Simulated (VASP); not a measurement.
# GaAs (P6_3mc) in VASP: a series of runs

GaAs is run at these levels: PBEsol, HSE06, PBE0; tasks: band structure.

Everything below comes from runs of VASP 6.6.1. Logs are shortened: lines on timing, memory, paths and dates and some standing lists are left out, and cuts for length are marked.

## (1) The cell of the first run

It takes space group P6_3mc (No. 186, hexagonal). The conventional cell has a = 3.990 Å, b = 3.990 Å, c = 6.578 Å, α = 90.00°, β = 90.00°, γ = 120.00°. Within 3.2 Å of Ga (site symmetry 3m) lie 4 As at 2.45 to 2.46 Å. As (site symmetry 3m) has 4 Ga at 2.45 to 2.46 Å within 3.2 Å.

## (2) Band structure, PBEsol

File INCAR:

```
SYSTEM = GaAs
  ALGO = Normal
  EDIFF = 1E-6
  ENCUT = 520
  GGA = PS
  ISIF = 2
  ISMEAR = 0
  KPAR = 4
  LASPH = .True.
  LCHARG = .False.
  LREAL = .False.
  LWAVE = .False.
  NBANDS = 26
  NELM = 80
  PREC = Accurate
  SIGMA = 0.03
```

File KPOINTS:

```
k-points
0
Gamma
  6 6 3
  0 0 0
```

File POSCAR:

```
GaAs                                    
1.0
    3.9903178739      0.0000000000      0.0000000000
   -1.9951589370      3.4557166546      0.0000000000
    0.0000000000      0.0000000000      6.5784331285
  Ga              As            
     2     2
Direct
     0.3333333300000021    0.6666666699999979    0.0000184697504579
     0.6666666699999979    0.3333333300000021    0.5000184697504579
     0.3333333300000021    0.6666666699999979    0.3739815302495444
     0.6666666699999979    0.3333333300000021    0.8739815302495444
```

File KPOINTS_OPT:

```
explicit points
6
Reciprocal
 0.0000000000  0.0000000000  0.0000000000 1
 0.0000000000  0.0000000000  0.5000000000 1
 0.3333333333  0.3333333333  0.5000000000 1
 0.3333333333  0.3333333333  0.0000000000 1
 0.5000000000  0.0000000000  0.5000000000 1
 0.5000000000  0.0000000000  0.0000000000 1
```

Potentials or basis: VASP PAW PBE potentials, release 64 (Ga_d, As).

Run with:

```bash
$ cat potpaw_PBE.64/Ga_d/POTCAR potpaw_PBE.64/As/POTCAR > POTCAR
$ mpirun -np 4 vasp_std > vasp.out
```

OUTCAR:

```text
SYSTEM = GaAs
   EDIFF = 1E-6
   ENCUT = 520
   GGA = PS
   ISIF = 2
   ISMEAR = 0
   LASPH = .True.
   LREAL = .False.
   NELM = 80
   PREC = Accurate

 ion  position               nearest neighbor table
   1  0.333  0.667  0.000-   4 2.45   4 2.45   4 2.45   3 2.46
   2  0.667  0.333  0.500-   3 2.45   3 2.45   3 2.45   4 2.46
   3  0.333  0.667  0.374-   2 2.45   2 2.45   2 2.45   1 2.46
   4  0.667  0.333  0.874-   1 2.45   1 2.45   1 2.45   2 2.46

  LATTYP: Found a hexagonal cell.
 ALAT       =     3.9903178739
 C/A-ratio  =     1.6485987674

  Lattice vectors:

 A1 = (   3.9903178739,   0.0000000000,   0.0000000000)
 A2 = (  -1.9951589370,   3.4557166546,   0.0000000000)
 A3 = (   0.0000000000,   0.0000000000,   6.5784331285)

Analysis of symmetry for initial positions (statically):
=====================================================================
 Subroutine PRICEL returns:
 Original cell was already a primitive cell.

 Routine SETGRP: Setting up the symmetry group for a
 hexagonal supercell.

 Subroutine GETGRP returns: Found 12 space group operations
 (whereof  6 operations were pure point group operations)
 out of a pool of 24 trial point group operations.

The static configuration has the point symmetry C_3v.
 The point group associated with its full space group is C_6v.

Analysis of symmetry for dynamics (positions and initial velocities):
=====================================================================
 Subroutine PRICEL returns:
 Original cell was already a primitive cell.

 Routine SETGRP: Setting up the symmetry group for a
 hexagonal supercell.

 Subroutine GETGRP returns: Found 12 space group operations
 (whereof  6 operations were pure point group operations)
 out of a pool of 24 trial point group operations.

The dynamic configuration has the point symmetry C_3v.
 The point group associated with its full space group is C_6v.

 Subroutine INISYM returns: Found 12 space group operations
 (whereof  6 operations are pure point group operations),
 and found     1 'primitive' translations

[... 81 lines left out ...]
   ISPIN  =      1    spin polarized calculation?
   LNONCOLLINEAR =      F non collinear calculations
   LSORBIT =      F    spin-orbit coupling
   LASPH  =      T    aspherical Exc in radial PAW
   ENCUT  =  520.0 eV  38.22 Ry    6.18 a.u.   7.42  7.42 12.23*2*pi/ulx,y,z
   NELM   =     80;   NELMIN=  2; NELMDL= -5     # of ELM steps
   EDIFF  = 0.1E-05   stopping-criterion for ELM
   LREAL  =      F    real-space projection
   EDIFFG = 0.1E-04   stopping-criterion for IOM
   NSW    =      0    number of steps for IOM
   IBRION =     -1    ionic relax: 0-MD 1-quasi-New 2-CG
   NFREE  =      0    steps in history (QN), initial steepest desc. (CG)
   ISIF   =      2    stress and relaxation
   ISYM   =      2    0-nonsym 1-usesym 2-fastsym
   POTIM  = 0.5000    time-step for ionic-motion
   TEBEG  =    0.0;   TEEND  =   0.0 temperature during run
   PSTRESS=    0.0 pullay stress
   NELECT =      36.0000    total number of electrons
   NUPDOWN=      -1.0000    fix difference up-down
   EMIN   =  10.00;   EMAX   =-10.00  energy-range for DOS
   EFERMI =   0.00;   METHOD = LEGACY
   ISMEAR =     0;   SIGMA  =   0.03  broadening in eV -4-tet -1-fermi 0-gaus
   EFERMI_NEDOS =   21; number of points for ismear=-14 and -15
   IALGO  =     38    algorithm
   IMIX   =      4    mixing-type and parameters
     AMIX     =   0.40;   BMIX     =  1.00
     AMIX_MAG =   1.60;   BMIX_MAG =  1.00
  volume/ion in A,a.u.               =      22.68       153.04
  Fermi-wavevector in a.u.,A,eV,Ry     =   1.203057  2.273449 19.692349  1.447347
  Thomas-Fermi vector in A             =   2.338821
   LORBIT       =      0    0 simple, 1 ext, 2 COOP (PROOUT), +10 PAW based schemes
   GGA     = PS    functional components
   LHFCALC =     F    Hartree Fock is set to
   AEXX    =    0.0000 exact exchange contribution
   IVDW    =     0    specifies the selected vdW correction
   LEPSILON=     F    determine dielectric tensor
   LRPA    =     F    only Hartree local field effects (RPA)
 non-spin polarized calculation
 Gauss-broadening in eV      SIGMA  =   0.03
  energy-cutoff  :      520.00
  volume of cell :       90.71
 maximum number of plane-waves:      2459
 NGX is ok and might be reduce to    30
   NGX = 15   NGY = 15   NGZ = 25

 number of electron      35.9999966 magnetization

 Free energy of the ion-electron system (eV)
  ---------------------------------------------------
  ext. energy  EPLUGINS =         0.00000000
  ---------------------------------------------------
  free energy    TOTEN  =       -18.10465459 eV

  energy without entropy =      -18.10465459  energy(sigma->0) =      -18.10465459

 E-fermi :   4.0358     XC(G=0):  -9.7460

 val. band max:        3.8747080025   @ k =   0.0000   0.0000   0.0000
 cond. band min:       4.3034116652   @ k =   0.0000   0.0000   0.0000
 fundamental gap:      0.4287036626
 Fermi energy:         4.0357529885

 k-point     1 :       0.0000    0.0000    0.0000
  band No.  band energies     occupation
      1     -11.0868      2.00000
      2     -11.0074      2.00000
      3     -11.0035      2.00000
      4     -11.0035      2.00000
      5     -10.9909      2.00000
      6     -10.9909      2.00000
[... 395 lines left out ...]
     25      11.4661      0.00000
     26      11.4677      0.00000

------------------------ aborting loop because EDIFF is reached ----------------------------------------

  FORCE on cell =-STRESS in cart. coord.  units (eV):
  Direction    XX          YY          ZZ          XY          YZ          ZX
  --------------------------------------------------------------------------------------
  -------------------------------------------------------------------------------------
  Total        0.0267003      0.0267003     -0.0270299     -0.0000000      0.0000000      0.0000000
  in kB        0.4715836      0.4715836     -0.4774056     -0.0000000      0.0000000      0.0000000
  external PRESSURE =       0.1552539 kB  Pullay stress =       0.0000000 kB

 VOLUME and BASIS-vectors are now :
 -----------------------------------------------------------------------------
  energy-cutoff  :      520.00
  volume of cell :       90.71
      direct lattice vectors                 reciprocal lattice vectors
     3.990317874  0.000000000  0.000000000     0.250606601  0.144687788  0.000000000
    -1.995158937  3.455716655  0.000000000     0.000000000  0.289375577  0.000000000
     0.000000000  0.000000000  6.578433129     0.000000000  0.000000000  0.152011882

 POSITION                                       TOTAL-FORCE (eV/Angst)
 -----------------------------------------------------------------------------------
     -0.00000      2.30381      0.00012        -0.000000     -0.000000      0.004116
      1.99516      1.15191      3.28934         0.000000      0.000000      0.004116
     -0.00000      2.30381      2.46021        -0.000000      0.000000     -0.004116
      1.99516      1.15191      5.74943         0.000000      0.000000     -0.004116
 -----------------------------------------------------------------------------------
    total drift:                               -0.000008      0.000005      0.000016

  FREE ENERGIE OF THE ION-ELECTRON SYSTEM (eV)
  ---------------------------------------------------
  free  energy   TOTEN  =       -18.1046545925 eV

  energy  without entropy=      -18.1046545925  energy(sigma->0) =      -18.10465459
```

OSZICAR:

```text
N       E                     dE             d eps       ncg     rms          rms(c)
DAV:   1     0.243649010870E+03    0.24365E+03   -0.17289E+04   728   0.198E+03
DAV:   2     0.112437930850E+02   -0.23241E+03   -0.22360E+03   784   0.430E+02
DAV:   3    -0.175774586343E+02   -0.28821E+02   -0.28457E+02   908   0.123E+02
DAV:   4    -0.184973735085E+02   -0.91991E+00   -0.91698E+00   838   0.229E+01
DAV:   5    -0.185159190139E+02   -0.18546E-01   -0.18531E-01   932   0.311E+00    0.415E+00
DAV:   6    -0.181706687702E+02    0.34525E+00   -0.52837E-01  1066   0.114E+01    0.235E+00
DAV:   7    -0.181067766138E+02    0.63892E-01   -0.23241E-01   984   0.301E+00    0.723E-01
DAV:   8    -0.181043560495E+02    0.24206E-02   -0.39211E-02   896   0.242E+00    0.181E-01
DAV:   9    -0.181045498854E+02   -0.19384E-03   -0.45655E-03   920   0.108E+00    0.669E-02
DAV:  10    -0.181045787695E+02   -0.28884E-04   -0.56588E-04   862   0.218E-01    0.296E-02
DAV:  11    -0.181046547433E+02   -0.75974E-04   -0.15339E-04   916   0.833E-02    0.110E-02
DAV:  12    -0.181046538051E+02    0.93824E-06   -0.12756E-05   822   0.307E-02    0.769E-03
DAV:  13    -0.181046545925E+02   -0.78738E-06   -0.61298E-06   748   0.920E-03
   1 F= -.18104655E+02 E0= -.18104655E+02  d E =-.957111E-16
       N       E                     dE             ncg
DAV:   1     0.835637653404E+03   -0.49311E+04      320
DAV:   2    -0.557724606546E+03   -0.13934E+04      336
DAV:   3    -0.727626981344E+03   -0.16990E+03      366
DAV:   4    -0.733594403111E+03   -0.59674E+01      384
DAV:   5    -0.733698300247E+03   -0.10390E+00      368
DAV:   6    -0.733703793270E+03   -0.54930E-02      462
DAV:   7    -0.733703841161E+03   -0.47891E-04      364
DAV:   8    -0.733703841897E+03   -0.73546E-06      320
```

stdout:

```text
POSCAR found type information on POSCAR GaAs
 POSCAR found :  2 types and       4 ions
 scaLAPACK will be used
 -----------------------------------------------------------------------------
|                                                                             |
|                                                                             |
|     You enforced a specific xc type in the INCAR file but a different       |
|     I HOPE YOU KNOW WHAT YOU ARE DOING!                                     |
|                                                                             |
 -----------------------------------------------------------------------------

 LDA part: xc-table for (Slater+PW92), standard interpolation
 POSCAR, INCAR and KPOINTS ok, starting setup
 FFT: planning ... GRIDC
 FFT: planning ... GRID_SOFT
 FFT: planning ... GRID
 WAVECAR not read
 entering main loop
 Start KPOINTS_OPT (optional k-point list driver)
k-point batch [1-6\6]
```

Wall time 16 s (4 MPI ranks of Intel Xeon Platinum 8259CL at 2.50GHz (Skylake/Cascade Lake), shared host); peak memory 0.23 GiB.

Results:

```
Free energy             : -18.1047 eV
Pressure                : 0.0 GPa
Largest force           : 0.004 eV/Å
Band gap on the k mesh  : 0.43 eV
Band gap along the path : 0.43 eV
```

Forces in eV/Å, atoms in the order of the input:
```
Ga   0.000  0.000  0.004
Ga   0.000  0.000  0.004
As   0.000  0.000 -0.004
As   0.000  0.000 -0.004
```

Stress tensor (GPa, compression positive):
```
 0.05  0.00  0.00
 0.00  0.05  0.00
 0.00  0.00 -0.05
```

Caveat: the PAW data sets were made with another functional, which shifts forces and pressure a little.

## (3) Band structure, HSE06

POSCAR is that of step 2.

File INCAR.step1:

```
SYSTEM = GaAs
  ALGO = Normal
  EDIFF = 1E-5
  ENCUT = 520
  GGA = PE
  ISIF = 2
  ISMEAR = 0
  KPAR = 4
  LASPH = .True.
  LCHARG = .False.
  LREAL = .False.
  LWAVE = .True.
  NBANDS = 26
  NELM = 80
  PREC = Accurate
  SIGMA = 0.03
```

File INCAR.step2:

```
SYSTEM = GaAs
  ALGO = Normal
  EDIFF = 1E-6
  ENCUT = 520
  GGA = PE
  HFSCREEN = 0.2
  ISIF = 2
  ISMEAR = 0
  ISTART = 1
  KPAR = 4
  LASPH = .True.
  LCHARG = .False.
  LHFCALC = .True.
  LREAL = .False.
  LWAVE = .False.
  NBANDS = 26
  NELM = 80
  PREC = Accurate
  PRECFOCK = Fast
  SIGMA = 0.03
```

KPOINTS is that of step 2.

KPOINTS_OPT is that of step 2.

Potentials or basis: VASP PAW PBE potentials, release 64 (Ga_d, As).

Run with:

```bash
$ cat potpaw_PBE.64/Ga_d/POTCAR potpaw_PBE.64/As/POTCAR > POTCAR
$ cp INCAR.step1 INCAR
$ mpirun -np 4 vasp_std > vasp.out
$ cp INCAR.step2 INCAR
$ mpirun -np 4 vasp_std > vasp.out
```

It took 34 min on 4 MPI ranks of Intel Xeon Platinum 8259CL at 2.50GHz (Skylake/Cascade Lake), shared host; peak memory 0.38 GiB.

Results (log left out):

```
Free energy             : -19.7202 eV
Pressure                : 0.7 GPa
Band gap on the k mesh  : 1.39 eV
Band gap along the path : 1.39 eV
```

Stress tensor (GPa, compression positive):
```
0.73 0.00 0.00
0.00 0.73 0.00
0.00 0.00 0.58
```

Levels at points of the mesh, in eV from the valence-band top:
```
           k point  band 15  band 16  band 17  band 18  band 19  band 20  band 21  band 22
(0.00, 0.00, 0.00)    -1.36    -0.19     0.00     0.00     1.39     1.46     4.28     4.28
(0.50, 0.00, 0.00)    -4.48    -2.97    -2.59    -1.33     1.97     3.13     4.50     5.38
```

Caveat: the PAW data sets were made with another functional, which shifts forces and pressure a little.

## (4) Band structure, PBE0

POSCAR is that of step 3.

INCAR.step1 is that of step 3.

Edit INCAR.step2 of step 3 so:

```diff
@@ -1,2 +1,3 @@
 SYSTEM = GaAs
+  AEXX = 0.25
   ALGO = Normal
@@ -5,3 +6,3 @@
   GGA = PE
-  HFSCREEN = 0.2
+  HFRCUT = -1
   ISIF = 2
```

KPOINTS is that of step 3.

KPOINTS_OPT is that of step 3.

Run with:

```bash
$ cat potpaw_PBE.64/Ga_d/POTCAR potpaw_PBE.64/As/POTCAR > POTCAR
$ cp INCAR.step1 INCAR
$ mpirun -np 4 vasp_std > vasp.out
$ cp INCAR.step2 INCAR
$ mpirun -np 4 vasp_std > vasp.out
```

Wall time 35 min (4 MPI ranks of Intel Xeon Platinum 8259CL at 2.50GHz (Skylake/Cascade Lake), shared host); peak memory 0.29 GiB.

The run converged. Its results:

| Item | Value |
| --- | --- |
| Free energy | -21.4005 eV |
| Pressure | 0.5 GPa |
| Band gap on the k mesh | 1.98 eV |
| Band gap along the path | 1.98 eV |

Stress tensor (GPa, compression positive):
```
0.52 0.00 0.00
0.00 0.52 0.00
0.00 0.00 0.31
```

Levels at points of the mesh, in eV from the valence-band top:
| k point | band 16 | band 17 | band 18 | band 19 | band 20 | band 21 |
| --- | --- | --- | --- | --- | --- | --- |
| (0.00, 0.00, 0.00) | -0.21 | 0.00 | 0.00 | 1.98 | 2.07 | 4.93 |
| (0.50, 0.00, 0.00) | -3.02 | -2.64 | -1.37 | 2.60 | 3.77 | 5.15 |

Caveat: the PAW data sets were made with another functional, which shifts forces and pressure a little.

## (5) Overview

| level | grid for exact exchange (PRECFOCK) | share of exact exchange | screening parameter | exchange at q = 0 | gap on the mesh (eV) | pressure (GPa) |
| --- | --- | --- | --- | --- | --- | --- |
| PBEsol | - | - | - | - | 0.43 | 0.0 |
| HSE06 | Fast | 0.25 | 0.2 1/Å | - | 1.39 | 0.7 |
| PBE0 | Fast | 0.25 | - | truncated | 1.98 | 0.5 |

Alike in all rows: task band structure; potentials or basis VASP PAW PBE potentials, release 64 (Ga_d, As); no spin polarisation; cell as given; k mesh 6 × 6 × 3; cutoff (eV) 520; smearing gaussian 0.03 eV.

On the cell as given the gap runs from 0.43 eV (PBEsol) to 1.98 eV (PBE0). The pressure there spans 0.0 GPa (PBEsol) to 0.7 GPa (HSE06); a positive pressure means that this level wants a larger cell, a negative one a smaller.

Caveats: the PAW data sets were made with another functional, which shifts forces and pressure a little.

Total energies depend on the potentials used, so only differences within one code and one set of settings carry meaning.
